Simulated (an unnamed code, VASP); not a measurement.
**AlC2: VASP beside the unnamed code**

```
Al C
1.0
     2.09026   -2.70062    0.00000
     2.09026    2.70062    0.00000
     0.00000    0.00000    6.24385
Al C
2 4
Cartesian
  2.0903 1.3503 2.0893
  2.0903 -1.3503 4.1545
  2.7768 -1.3503 0.6295
  1.4037 -1.3503 0.6295
  1.4037 1.3503 5.6143
  2.7768 1.3503 5.6143
```

Alike in both runs: functional PBE; k mesh 12 × 12 × 6; occupations gaussian, width 0.1 eV; no spin polarisation.

The unnamed code relaxed the structure, and its values are those at the end. VASP's run is a single point on that final structure, the one shown.

|  | VASP | unnamed code |
| --- | --- | --- |
| version | VASP 6.6.1 | unnamed code |
| potentials or method | VASP PAW PBE potentials, release 64 (Al, C) | scalar-relativistic, plane waves, PAW |
| plane-wave cutoff (eV) | 520 | 420 |
| valence electrons in the cell | 22 | 22 |

```csv
,VASP,unnamed code,unnamed code less VASP
gap on the k mesh at the Fermi level (eV),none,none,-
pressure (GPa),0.2,0.0,-0.16
rms of the force components (eV/Å),0.020,0.000,-0.0194
```

A gap of «none» marks a metal or a gap that the smearing closes.

Cost of the runs:

- unnamed code: 72 s of wall time on 1 thread of an Arm Neoverse V1, started by `dft run input.yaml --threads 1 --pin off --max-ram 2560MiB --backend cpu --events-out ev --progress --plain --runs-dir out`.

Each run was timed once on a host shared with other jobs, which can slow it. The unnamed code's time covers its whole relaxation, of 6 steps. The unnamed code was a development build.
